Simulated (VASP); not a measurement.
# Cu (Fm-3m) in VASP: single point with PBEsol

Aim: the single point of Cu with PBEsol.

Everything below comes from runs of VASP 6.6.1. Logs are shortened: lines on timing, memory, paths and dates and some standing lists are left out, and cuts for length are marked.

**1. The cell of the first run**

Symmetry: Fm-3m, No. 225, cubic system. The conventional cell has a = 3.563 Å, b = 3.563 Å, c = 3.563 Å, α = 90.00°, β = 90.00°, γ = 90.00°. Within 3.3 Å of Cu (site symmetry m-3m) lie 12 Cu at 2.52 Å.

**2. Single point, PBEsol, non-collinear spin, zero start, spin-orbit coupling**

Input file INCAR:

```
PREC = Accurate ; ENCUT = 600
EDIFF = 1E-6 ; ISMEAR = 0
SIGMA = 0.1 ; LREAL = F
LASPH = T ; NELM = 200
ALGO = Normal ; ISIF = 2
LWAVE = F ; LCHARG = F
MAGMOM = 0 0 0 ; LORBIT = 11
LSORBIT = T ; GGA_COMPAT = F
LORBMOM = T ; LMAXMIX = 4
GGA = PS ; NBANDS = 22
```

Input file KPOINTS:

```
Automatic mesh
0
Gamma
  20 20 20
```

Input file POSCAR:

```
Cu
1.0
    0.0000000000      1.7816373414      1.7816373414
    1.7816373414      0.0000000000      1.7816373414
    1.7816373414      1.7816373414      0.0000000000
Cu
1
Direct
    0.0000000000      0.0000000000      0.0000000000
```

Potentials or basis: VASP PAW PBE potentials, release 64 (Cu).

The run is started by

```
$ cat potpaw_PBE.64/Cu/POTCAR > POTCAR
$ mpirun -np 1 vasp_ncl > vasp.out
```

OUTCAR:

```text
PREC = Accurate
   ENCUT = 600
   EDIFF = 1E-6
   ISMEAR = 0
   LREAL = F
   LASPH = T
   NELM = 200
   ISIF = 2
   LORBIT = 11
   LSORBIT = T
   GGA = PS

 ion  position               nearest neighbor table
   1  0.000  0.000  0.000-

  LATTYP: Found a face centered cubic cell.
 ALAT       =     3.5632746828

  Lattice vectors:

 A1 = (   0.0000000000,   1.7816373414,   1.7816373414)
 A2 = (   1.7816373414,   0.0000000000,   1.7816373414)
 A3 = (   1.7816373414,   1.7816373414,   0.0000000000)

Analysis of symmetry for initial positions (statically):
=====================================================================
 Subroutine PRICEL returns:
 Original cell was already a primitive cell.

 Routine SETGRP: Setting up the symmetry group for a
 face centered cubic supercell.

 Subroutine GETGRP returns: Found 48 space group operations
 (whereof 48 operations were pure point group operations)
 out of a pool of 48 trial point group operations.

The static configuration has the point symmetry O_h .

Analysis of symmetry for dynamics (positions and initial velocities):
=====================================================================
 Subroutine PRICEL returns:
 Original cell was already a primitive cell.

 Routine SETGRP: Setting up the symmetry group for a
 face centered cubic supercell.

 Subroutine GETGRP returns: Found 48 space group operations
 (whereof 48 operations were pure point group operations)
 out of a pool of 48 trial point group operations.

The dynamic configuration has the point symmetry O_h .

Analysis of structural, dynamic, and magnetic symmetry:
=====================================================================
 Subroutine PRICEL returns:
 Original cell was already a primitive cell.

 Routine SETGRP: Setting up the symmetry group for a
 face centered cubic supercell.

 Subroutine GETGRP returns: Found 48 space group operations
 (whereof 48 operations were pure point group operations)
 out of a pool of 48 trial point group operations.

The overall configuration has the point symmetry O_h .

 Subroutine INISYM returns: Found 48 space group operations
 (whereof 48 operations are pure point group operations),
 and found     1 'primitive' translations

----------------------------------------------------------------------------------------

                                     Primitive cell

  volume of cell :      11.3107

  direct lattice vectors                    reciprocal lattice vectors
     0.000000000  1.781637341  1.781637341    -0.280640728  0.280640728  0.280640728
     1.781637341  0.000000000  1.781637341     0.280640728 -0.280640728  0.280640728
     1.781637341  1.781637341  0.000000000     0.280640728  0.280640728 -0.280640728

  length of vectors
     2.519615691  2.519615691  2.519615691     0.486083999  0.486083999  0.486083999

  position of ions in fractional coordinates (direct lattice)
     0.000000000  0.000000000  0.000000000

  ion indices of the primitive-cell ions
   primitive index   ion index
                 1           1

----------------------------------------------------------------------------------------

 KPOINTS: Automatic mesh

Automatic generation of k-mesh.
 Grid dimensions read from file:
 generate k-points for:   20   20   20

 Generating k-lattice:

  Cartesian coordinates                     Fractional coordinates (reciprocal lattice)
    -0.014032036  0.014032036  0.014032036     0.050000000  0.000000000  0.000000000
     0.014032036 -0.014032036  0.014032036     0.000000000  0.050000000  0.000000000
     0.014032036  0.014032036 -0.014032036     0.000000000  0.000000000  0.050000000

  Length of vectors
     0.024304200  0.024304200  0.024304200

  Shift w.r.t. Gamma in fractional coordinates (k-lattice)
     0.000000000  0.000000000  0.000000000
[... 46 lines left out ...]
   LNONCOLLINEAR =      T non collinear calculations
   LSORBIT =      T    spin-orbit coupling
   LASPH  =      T    aspherical Exc in radial PAW
   ENCUT  =  600.0 eV  44.10 Ry    6.64 a.u.   5.03  5.03  5.03*2*pi/ulx,y,z
   NELM   =    200;   NELMIN=  2; NELMDL= -5     # of ELM steps
   EDIFF  = 0.1E-05   stopping-criterion for ELM
   LREAL  =      F    real-space projection
   EDIFFG = 0.1E-04   stopping-criterion for IOM
   NSW    =      0    number of steps for IOM
   IBRION =     -1    ionic relax: 0-MD 1-quasi-New 2-CG
   NFREE  =      0    steps in history (QN), initial steepest desc. (CG)
   ISIF   =      2    stress and relaxation
   ISYM   =      2    0-nonsym 1-usesym 2-fastsym
   POTIM  = 0.5000    time-step for ionic-motion
   TEBEG  =    0.0;   TEEND  =   0.0 temperature during run
   PSTRESS=    0.0 pullay stress
   NELECT =      11.0000    total number of electrons
   NUPDOWN=      -1.0000    fix difference up-down
   EMIN   =  10.00;   EMAX   =-10.00  energy-range for DOS
   EFERMI =   0.00;   METHOD = LEGACY
   ISMEAR =     0;   SIGMA  =   0.10  broadening in eV -4-tet -1-fermi 0-gaus
   EFERMI_NEDOS =   21; number of points for ismear=-14 and -15
   IALGO  =     38    algorithm
   IMIX   =      4    mixing-type and parameters
     AMIX     =   0.40;   BMIX     =  1.00
     AMIX_MAG =   1.60;   BMIX_MAG =  1.00
  volume/ion in A,a.u.               =      11.31        76.33
  Fermi-wavevector in a.u.,A,eV,Ry     =   1.621971  3.065081 35.794070  2.630790
  Thomas-Fermi vector in A             =   2.715660
   LORBIT       =     11    0 simple, 1 ext, 2 COOP (PROOUT), +10 PAW based schemes
   GGA     = PS    functional components
   LHFCALC =     F    Hartree Fock is set to
   AEXX    =    0.0000 exact exchange contribution
   IVDW    =     0    specifies the selected vdW correction
   LEPSILON=     F    determine dielectric tensor
   LRPA    =     F    only Hartree local field effects (RPA)
 Gauss-broadening in eV      SIGMA  =   0.10
  energy-cutoff  :      600.00
  volume of cell :       11.31
 maximum number of plane-waves:       776
   NGX =  9   NGY =  9   NGZ =  9

 number of electron      11.0000000 magnetization       0.0000000      0.0000000      0.0000000

 number of electron      11.0000013 magnetization      -0.0000000      0.0000000      0.0000000

 number of electron      11.0000013 magnetization       0.0000000     -0.0000000     -0.0000000

 Free energy of the ion-electron system (eV)
  ---------------------------------------------------
  ext. energy  EPLUGINS =         0.00000000
  ---------------------------------------------------
  free energy    TOTEN  =        -4.31665022 eV

  energy without entropy =       -4.31535794  energy(sigma->0) =       -4.31600408

 E-fermi :   7.9142     XC(G=0): -13.1624

 val. band max:        7.8612019410   @ k =   0.4500   0.3000   0.0000
 cond. band min:       7.9193320233   @ k =   0.5000   0.2500   0.1000
 fundamental gap:      0.0581300823
 Fermi energy:         7.9141577700

 k-point     1 :       0.0000    0.0000    0.0000
  band No.  band energies     occupation
      1      -1.7777      1.00000
      2      -1.7777      1.00000
      3       4.7071      1.00000
      4       4.7071      1.00000
      5       4.7071      1.00000
      6       4.7071      1.00000
[... 589 lines left out ...]
     21      33.9950      0.00000
     22      33.9950      0.00000

 [... further k-points ...]

------------------------ aborting loop because EDIFF is reached ----------------------------------------

  FORCE on cell =-STRESS in cart. coord.  units (eV):
  Direction    XX          YY          ZZ          XY          YZ          ZX
  --------------------------------------------------------------------------------------
  -------------------------------------------------------------------------------------
  Total        0.0675800      0.0675800      0.0675800     -0.0000000     -0.0000000      0.0000000
  in kB        9.5728417      9.5728417      9.5728417     -0.0000000     -0.0000000      0.0000000
  external PRESSURE =       9.5728417 kB  Pullay stress =       0.0000000 kB

 VOLUME and BASIS-vectors are now :
 -----------------------------------------------------------------------------
  energy-cutoff  :      600.00
  volume of cell :       11.31
      direct lattice vectors                 reciprocal lattice vectors
     0.000000000  1.781637341  1.781637341    -0.280640728  0.280640728  0.280640728
     1.781637341  0.000000000  1.781637341     0.280640728 -0.280640728  0.280640728
     1.781637341  1.781637341  0.000000000     0.280640728  0.280640728 -0.280640728

 POSITION                                       TOTAL-FORCE (eV/Angst)
 -----------------------------------------------------------------------------------
      0.00000      0.00000      0.00000         0.000000      0.000000      0.000000
 -----------------------------------------------------------------------------------
    total drift:                               -0.000000     -0.000000     -0.000000

  FREE ENERGIE OF THE ION-ELECTRON SYSTEM (eV)
  ---------------------------------------------------
  free  energy   TOTEN  =        -4.3166502209 eV

  energy  without entropy=       -4.3153579442  energy(sigma->0) =       -4.31600408

 orbital moment (x)

 # of ion     p       d       tot
 ----------------------------------------
  1        -0.000   0.000   0.000
 ----------------------------------------
           -0.000   0.000   0.000

 orbital moment (y)

 # of ion     p       d       tot
 ----------------------------------------
  1         0.000   0.000   0.000
 ----------------------------------------
            0.000   0.000   0.000

 orbital moment (z)

 # of ion     p       d       tot
 ----------------------------------------
  1         0.000  -0.000  -0.000
 ----------------------------------------
            0.000  -0.000  -0.000

 Spin-Orbit-Coupling matrix elements

 Ion:    1  E_soc:     -0.0132408
 l=   1
     0.0000000    -0.0003737    -0.0003737
    -0.0003737     0.0000000    -0.0003737
    -0.0003737    -0.0003737     0.0000000
 l=   2
     0.0000000    -0.0003772     0.0000000    -0.0003772    -0.0014559
    -0.0003772     0.0000000    -0.0010920    -0.0003772    -0.0003640
     0.0000000    -0.0010920     0.0000000    -0.0010920     0.0000000
    -0.0003772    -0.0003772    -0.0010920     0.0000000    -0.0003640
    -0.0014559    -0.0003640     0.0000000    -0.0003640     0.0000000
 l=   3
     0.0000000     0.0000000     0.0000000     0.0000000     0.0000000     0.0000000     0.0000000
     0.0000000     0.0000000     0.0000000     0.0000000     0.0000000     0.0000000     0.0000000
     0.0000000     0.0000000     0.0000000     0.0000000     0.0000000     0.0000000     0.0000000
     0.0000000     0.0000000     0.0000000     0.0000000     0.0000000     0.0000000     0.0000000
     0.0000000     0.0000000     0.0000000     0.0000000     0.0000000     0.0000000     0.0000000
     0.0000000     0.0000000     0.0000000     0.0000000     0.0000000     0.0000000     0.0000000
     0.0000000     0.0000000     0.0000000     0.0000000     0.0000000     0.0000000     0.0000000

 total charge

# of ion       s       p       d       tot
------------------------------------------
    1        0.465   0.418   9.171  10.055

 magnetization (x)

# of ion       s       p       d       tot
------------------------------------------
    1        0.000  -0.000  -0.000   0.000

 magnetization (y)

# of ion       s       p       d       tot
------------------------------------------
    1       -0.000  -0.000  -0.000  -0.000

 magnetization (z)

# of ion       s       p       d       tot
------------------------------------------
    1        0.000   0.000  -0.000   0.000
```

Wall time 95 s (1 thread of Oxide Virtual Turin-like, shared host); peak memory 0.21 GiB.

What came out:

| Item | Value |
| --- | --- |
| Free energy | -4.3167 eV |
| Pressure | 1.0 GPa |
| Net moment | 0.00 μB per cell |
| Valence electrons inside the program's atomic spheres | Cu 10.05 |

Moments on the atoms (μB; x, y, z):
```
Cu  0.00 0.00 0.00
```

Caveat: the PAW data sets were made with another functional, which shifts forces and pressure a little.
